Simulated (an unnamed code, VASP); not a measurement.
**Sn: VASP beside the unnamed code**

```xyz
2
Lattice="0.0000 3.2381 3.2381 3.2381 0.0000 3.2381 3.2381 3.2381 0.0000" Properties=species:S:1:pos:R:3 pbc="T T T"
Sn    3.2381    3.2381    3.2381
Sn    4.8571    4.8571    4.8571
```

Alike in both runs: task single point; functional LDA; k mesh 9 × 9 × 9; occupations fermi-dirac, width 0.01 eV; no spin polarisation.

|  | VASP | unnamed code |
| --- | --- | --- |
| version | VASP 6.6.1 | unnamed code |
| potentials or method | VASP PAW LDA potentials, release 64 (Sn_d), cutoff 520 eV | plane waves (420 eV) with PAW, scalar-relativistic |
| valence electrons in the cell | 28 | 28 |

```csv
,VASP,unnamed code,unnamed code less VASP
pressure (GPa),-0.1,-0.1,0.00
```

LDA's correlation is that of Perdew and Zunger in VASP and of Perdew and Wang (1992) in the unnamed code.

Cost of the runs:

|  | VASP | unnamed code |
| --- | --- | --- |
| wall time | not given | 0.62 s |
| run on | 1 core | 2 threads |
| processor | Intel Xeon 8259CL | Intel Xeon 6975P-C (Granite Rapids) |
| launch command | `mpirun -np 1 vasp_std > vasp.out` | `dft run input.yaml --threads 2 --pin off --max-ram 5120MiB --backend cpu --events-out ev --progress --plain --runs-dir out` |

Each run was timed once on a host shared with other jobs, which can slow it. A time includes anything else that the run computed. The unnamed code was a development build.
